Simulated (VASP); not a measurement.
# Sc (Pm-3m) in VASP: further runs

Sc is run at these levels: PBEsol; tasks: single point, relaxation of cell and atoms.

Program: VASP 6.6.1. These are calculated values, not measurements. Logs are shortened: lines on timing, memory, paths and dates and some standing lists are left out, and cuts for length are marked.

### 1 The cell of the first run

Symmetry: Pm-3m, No. 221, cubic system. Conventional cell: a = 2.910 Å, b = 2.910 Å, c = 2.910 Å, α = 90.00°, β = 90.00°, γ = 90.00°. Within 3.8 Å of Sc (site symmetry m-3m) lie 6 Sc at 2.91 Å.

### 2 Single point, PBEsol

File INCAR:

```
SYSTEM = Sc
PREC     = Accurate       ! precision mode
ENCUT    = 520            ! plane-wave cutoff, eV
EDIFF    = 1E-6           ! SCF threshold, eV
ISMEAR   = 0              ! smearing method
SIGMA    = 0.1            ! smearing width, eV
LREAL    = .False.        ! projectors in reciprocal space
LASPH    = .True.         ! aspherical terms in the spheres
NELM     = 100            ! most SCF steps
ALGO     = Normal         ! electronic algorithm
ISIF     = 2              ! what is computed and relaxed
LWAVE    = .False.        ! write WAVECAR
LCHARG   = .False.        ! write CHGCAR
GGA      = PS             ! functional
NBANDS   = 12             ! bands
```

File KPOINTS:

```
Automatic mesh
0
Gamma
  14 14 14
  0 0 0
```

File POSCAR:

```
Sc
1.0
    2.9100758249      0.0000000000      0.0000000000
    0.0000000000      2.9100758249      0.0000000000
    0.0000000000      0.0000000000      2.9100758249
Sc
1
Direct
    0.0000000000      0.0000000000      0.0000000000
```

Potentials or basis: VASP PAW PBE potentials, release 64 (Sc_sv).

Command:

```console
$ cat potpaw_PBE.64/Sc_sv/POTCAR > POTCAR
$ mpirun -np 1 vasp_std > vasp.out
```

OUTCAR:

```text
SYSTEM = Sc
   PREC = Accurate
   ENCUT = 520
   EDIFF = 1E-6
   ISMEAR = 0
   LREAL = .False.
   LASPH = .True.
   NELM = 100
   ISIF = 2
   GGA = PS

 ion  position               nearest neighbor table
   1  0.000  0.000  0.000-

  LATTYP: Found a simple cubic cell.
 ALAT       =     2.9100758249

  Lattice vectors:

 A1 = (   2.9100758249,   0.0000000000,   0.0000000000)
 A2 = (   0.0000000000,   2.9100758249,   0.0000000000)
 A3 = (   0.0000000000,   0.0000000000,   2.9100758249)

Analysis of symmetry for initial positions (statically):
=====================================================================
 Subroutine PRICEL returns:
 Original cell was already a primitive cell.

 Routine SETGRP: Setting up the symmetry group for a
 simple cubic supercell.

 Subroutine GETGRP returns: Found 48 space group operations
 (whereof 48 operations were pure point group operations)
 out of a pool of 48 trial point group operations.

The static configuration has the point symmetry O_h .

Analysis of symmetry for dynamics (positions and initial velocities):
=====================================================================
 Subroutine PRICEL returns:
 Original cell was already a primitive cell.

 Routine SETGRP: Setting up the symmetry group for a
 simple cubic supercell.

 Subroutine GETGRP returns: Found 48 space group operations
 (whereof 48 operations were pure point group operations)
 out of a pool of 48 trial point group operations.

The dynamic configuration has the point symmetry O_h .

 Subroutine INISYM returns: Found 48 space group operations
 (whereof 48 operations are pure point group operations),
 and found     1 'primitive' translations

----------------------------------------------------------------------------------------

                                     Primitive cell

  volume of cell :      24.6441

  direct lattice vectors                    reciprocal lattice vectors
     2.910075825  0.000000000  0.000000000     0.343633658  0.000000000  0.000000000
     0.000000000  2.910075825  0.000000000     0.000000000  0.343633658  0.000000000
     0.000000000  0.000000000  2.910075825     0.000000000  0.000000000  0.343633658

  length of vectors
     2.910075825  2.910075825  2.910075825     0.343633658  0.343633658  0.343633658

  position of ions in fractional coordinates (direct lattice)
     0.000000000  0.000000000  0.000000000

  ion indices of the primitive-cell ions
   primitive index   ion index
                 1           1

----------------------------------------------------------------------------------------

 KPOINTS: Automatic mesh

Automatic generation of k-mesh.
 Grid dimensions read from file:
 generate k-points for:   14   14   14

 Generating k-lattice:

  Cartesian coordinates                     Fractional coordinates (reciprocal lattice)
     0.024545261  0.000000000  0.000000000     0.071428571  0.000000000  0.000000000
     0.000000000  0.024545261  0.000000000     0.000000000  0.071428571  0.000000000
     0.000000000  0.000000000  0.024545261     0.000000000  0.000000000  0.071428571

  Length of vectors
     0.024545261  0.024545261  0.024545261

  Shift w.r.t. Gamma in fractional coordinates (k-lattice)
     0.000000000  0.000000000  0.000000000

 Subroutine IBZKPT returns following result:
 ===========================================

 Found    120 irreducible k-points:

 Following reciprocal coordinates:
            Coordinates               Weight
  0.000000  0.000000  0.000000      1.000000
  0.071429  0.000000  0.000000      6.000000
  0.142857  0.000000  0.000000      6.000000
  0.214286  0.000000  0.000000      6.000000
  0.285714  0.000000  0.000000      6.000000
  0.357143  0.000000  0.000000      6.000000
[... 16 lines left out ...]
  0.285714  0.214286  0.000000     24.000000
  0.357143  0.214286  0.000000     24.000000
 [... further k-points ...]
   k-points           NKPTS =    120   k-points in BZ     NKDIM =    120   number of bands    NBANDS=     12
   number of dos      NEDOS =    301   number of ions     NIONS =      1
   total plane-waves  NPLWV =  13824
   dimension x,y,z NGX =    24 NGY =   24 NGZ =   24
   dimension x,y,z NGXF=    48 NGYF=   48 NGZF=   48
   ions per type =               1
   NGX,Y,Z   is equivalent  to a cutoff of  13.71, 13.71, 13.71 a.u.
   NGXF,Y,Z  is equivalent  to a cutoff of  27.42, 27.42, 27.42 a.u.
 SYSTEM =  Sc
   PREC   = accura    normal or accurate (medium, high low for compatibility)
   ISTART =      0    job   : 0-new  1-cont  2-samecut
   ICHARG =      2    charge: 1-file 2-atom 10-const
   ISPIN  =      1    spin polarized calculation?
   LNONCOLLINEAR =      F non collinear calculations
   LSORBIT =      F    spin-orbit coupling
   LASPH  =      T    aspherical Exc in radial PAW
   ENCUT  =  520.0 eV  38.22 Ry    6.18 a.u.   5.41  5.41  5.41*2*pi/ulx,y,z
   NELM   =    100;   NELMIN=  2; NELMDL= -5     # of ELM steps
   EDIFF  = 0.1E-05   stopping-criterion for ELM
   LREAL  =      F    real-space projection
   EDIFFG = 0.1E-04   stopping-criterion for IOM
   NSW    =      0    number of steps for IOM
   IBRION =     -1    ionic relax: 0-MD 1-quasi-New 2-CG
   NFREE  =      0    steps in history (QN), initial steepest desc. (CG)
   ISIF   =      2    stress and relaxation
   ISYM   =      2    0-nonsym 1-usesym 2-fastsym
   POTIM  = 0.5000    time-step for ionic-motion
   TEBEG  =    0.0;   TEEND  =   0.0 temperature during run
   PSTRESS=    0.0 pullay stress
   NELECT =      11.0000    total number of electrons
   NUPDOWN=      -1.0000    fix difference up-down
   EMIN   =  10.00;   EMAX   =-10.00  energy-range for DOS
   EFERMI =   0.00;   METHOD = LEGACY
   ISMEAR =     0;   SIGMA  =   0.10  broadening in eV -4-tet -1-fermi 0-gaus
   EFERMI_NEDOS =   21; number of points for ismear=-14 and -15
   IALGO  =     38    algorithm
   IMIX   =      4    mixing-type and parameters
     AMIX     =   0.40;   BMIX     =  1.00
     AMIX_MAG =   1.60;   BMIX_MAG =  1.00
  volume/ion in A,a.u.               =      24.64       166.31
  Fermi-wavevector in a.u.,A,eV,Ry     =   1.251127  2.364287 21.297457  1.565319
  Thomas-Fermi vector in A             =   2.385089
   LORBIT       =      0    0 simple, 1 ext, 2 COOP (PROOUT), +10 PAW based schemes
   GGA     = PS    functional components
   LHFCALC =     F    Hartree Fock is set to
   AEXX    =    0.0000 exact exchange contribution
   IVDW    =     0    specifies the selected vdW correction
   LEPSILON=     F    determine dielectric tensor
   LRPA    =     F    only Hartree local field effects (RPA)
 non-spin polarized calculation
 Gauss-broadening in eV      SIGMA  =   0.10
  energy-cutoff  :      520.00
  volume of cell :       24.64
 maximum number of plane-waves:       691
 NGX is ok and might be reduce to    24
   NGX = 11   NGY = 11   NGZ = 11

 number of electron      10.9999999 magnetization

 Free energy of the ion-electron system (eV)
  ---------------------------------------------------
  ext. energy  EPLUGINS =         0.00000000
  ---------------------------------------------------
  free energy    TOTEN  =        -5.84469949 eV

  energy without entropy =       -5.82984713  energy(sigma->0) =       -5.83727331

 E-fermi :   3.6873     XC(G=0):  -9.9291

 val. band max:        3.6820925129   @ k =   0.3571   0.3571   0.0714
 cond. band min:       3.6873099610   @ k =   0.2857   0.2143   0.0000
 fundamental gap:      0.0052174481
 Fermi energy:         3.6873001876

 k-point     1 :       0.0000    0.0000    0.0000
  band No.  band energies     occupation
      1     -45.6803      2.00000
      2     -24.0908      2.00000
      3     -24.0908      2.00000
      4     -24.0908      2.00000
      5      -1.4298      2.00000
      6       3.1269      2.00000
      7       3.1269      2.00000
      8       7.7049      0.00000
      9       7.7049      0.00000
     10       7.7049      0.00000
     11      16.3823      0.00000
     12      16.3823      0.00000

 k-point     2 :       0.0714    0.0000    0.0000
  band No.  band energies     occupation
      1     -45.6763      2.00000
      2     -24.1230      2.00000
      3     -24.0880      2.00000
      4     -24.0880      2.00000
      5      -1.3204      2.00000
      6       3.1560      2.00000
      7       3.1975      2.00000
      8       7.6009      0.00000
      9       7.6009      0.00000
     10       7.7124      0.00000
     11      15.5778      0.00000
     12      16.5690      0.00000

 k-point     3 :       0.1429    0.0000    0.0000
  band No.  band energies     occupation
      1     -45.6653      2.00000
      2     -24.2126      2.00000
      3     -24.0803      2.00000
      4     -24.0803      2.00000
      5      -1.0020      2.00000
      6       3.2387      2.00000
      7       3.3897      1.99997
      8       7.3257      0.00000
      9       7.3257      0.00000
     10       7.7333      0.00000
     11      14.0786      0.00000
     12      17.0930      0.00000
[... 286 lines left out ...]
 k-point    23 :       0.2857    0.2143    0.0000
  band No.  band energies     occupation
      1     -45.6013      2.00000
      2     -24.4494      2.00000
      3     -24.2967      2.00000
      4     -24.0362      2.00000
      5       0.9030      2.00000
      6       3.6873      0.99989
      7       4.4734      0.00000
      8       5.9245      0.00000
      9       6.7011      0.00000
     10       7.1547      0.00000
     11      12.0617      0.00000
     12      14.4896      0.00000

 k-point    24 :       0.3571    0.2143    0.0000
  band No.  band energies     occupation
      1     -45.5854      2.00000
      2     -24.5693      2.00000
      3     -24.2830      2.00000
      4     -24.0253      2.00000
      5       1.5236      2.00000
      6       3.5918      1.82313
      7       4.5370      0.00000
      8       6.0835      0.00000
      9       6.4254      0.00000
     10       7.1952      0.00000
     11      10.9913      0.00000
     12      15.1569      0.00000

 [... further k-points ...]

------------------------ aborting loop because EDIFF is reached ----------------------------------------

  FORCE on cell =-STRESS in cart. coord.  units (eV):
  Direction    XX          YY          ZZ          XY          YZ          ZX
  --------------------------------------------------------------------------------------
  -------------------------------------------------------------------------------------
  Total       -0.0003150     -0.0003150     -0.0003150      0.0000000      0.0000000      0.0000000
  in kB       -0.0204795     -0.0204795     -0.0204795      0.0000000      0.0000000      0.0000000
  external PRESSURE =      -0.0204795 kB  Pullay stress =       0.0000000 kB

 VOLUME and BASIS-vectors are now :
 -----------------------------------------------------------------------------
  energy-cutoff  :      520.00
  volume of cell :       24.64
      direct lattice vectors                 reciprocal lattice vectors
     2.910075825  0.000000000  0.000000000     0.343633658  0.000000000  0.000000000
     0.000000000  2.910075825  0.000000000     0.000000000  0.343633658  0.000000000
     0.000000000  0.000000000  2.910075825     0.000000000  0.000000000  0.343633658

 POSITION                                       TOTAL-FORCE (eV/Angst)
 -----------------------------------------------------------------------------------
      0.00000      0.00000      0.00000         0.000000      0.000000      0.000000
 -----------------------------------------------------------------------------------
    total drift:                               -0.000000      0.000000      0.000000

  FREE ENERGIE OF THE ION-ELECTRON SYSTEM (eV)
  ---------------------------------------------------
  free  energy   TOTEN  =        -5.8446994948 eV

  energy  without entropy=       -5.8298471334  energy(sigma->0) =       -5.83727331
```

It took 24 s on 1 thread of Intel Xeon Platinum 8375C at 2.90GHz (Ice Lake), shared host; peak memory 0.16 GiB.

What came out:

```
Free energy : -5.8447 eV
Pressure    : 0.0 GPa
```

Caveat: the PAW data sets were made with another functional, which shifts forces and pressure a little.

### 3 Relaxation of cell and atoms, PBEsol

This run uses another cell than the first one, of 24.80 Å³/atom, 1.006 times its volume.

File INCAR:

```
PREC = Accurate
ENCUT = 600
EDIFF = 1E-7
ISMEAR = 0
SIGMA = 0.1
LREAL = False
LASPH = True
NELM = 80
ALGO = Normal
ISIF = 3
LWAVE = False
LCHARG = False
GGA = PS
IBRION = 2
NSW = 80
EDIFFG = -0.01
```

File KPOINTS:

```
Automatic mesh
0
Gamma
  14 14 14
```

File POSCAR:

```
Sc
1.0
    2.9160877745      0.0000000000      0.0000000000
    0.0000000000      2.9160877745      0.0000000000
    0.0000000000      0.0000000000      2.9160877745
Sc
1
Direct
    0.0000000000      0.0000000000      0.0000000000
```

Potentials or basis: VASP PAW PBE potentials, release 64 (Sc_sv).

Command:

```console
$ cat potpaw_PBE.64/Sc_sv/POTCAR > POTCAR
$ mpirun -np 1 vasp_std > vasp.out
```

Wall time 22 s (1 thread of Intel Xeon Platinum 8375C at 2.90GHz (Ice Lake), shared host); peak memory 0.17 GiB.

Results (log left out):

- Free energy: -5.8451 eV
- Relaxed volume: 24.69 Å³/atom
- Relaxed cell: a = 2.912 Å, b = 2.912 Å, c = 2.912 Å, α = 90.00°, β = 90.00°, γ = 90.00°
- Space group after relaxing (to 0.05 Å): Pm-3m (No. 221)
- Energy gained by relaxing: 0.1 meV/atom
- Ionic steps: 2
- Pressure after relaxing: 0.0 GPa

Final structure:
```
Sc
1.0
     2.91175    0.00000    0.00000
     0.00000    2.91175    0.00000
     0.00000    0.00000    2.91175
Sc
1
Direct
  0.00000 0.00000 0.00000
```

Levels at points of the mesh, in eV from the Fermi level:
| k point | band 3 | band 4 | band 5 | band 6 | band 7 | band 8 |
| --- | --- | --- | --- | --- | --- | --- |
| (0.00, 0.00, 0.00) | -27.78 | -27.78 | -5.11 | -0.56 | -0.56 | 4.01 |
| (0.50, 0.00, 0.00) | -27.73 | -27.73 | -1.68 | -0.46 | 0.08 | 2.34 |
| (0.50, 0.50, 0.00) | -28.31 | -27.68 | -1.88 | 0.25 | 2.72 | 2.72 |
| (0.50, 0.50, 0.50) | -28.23 | -28.23 | -0.54 | -0.54 | -0.54 | 5.08 |

Caveat: the PAW data sets were made with another functional, which shifts forces and pressure a little.
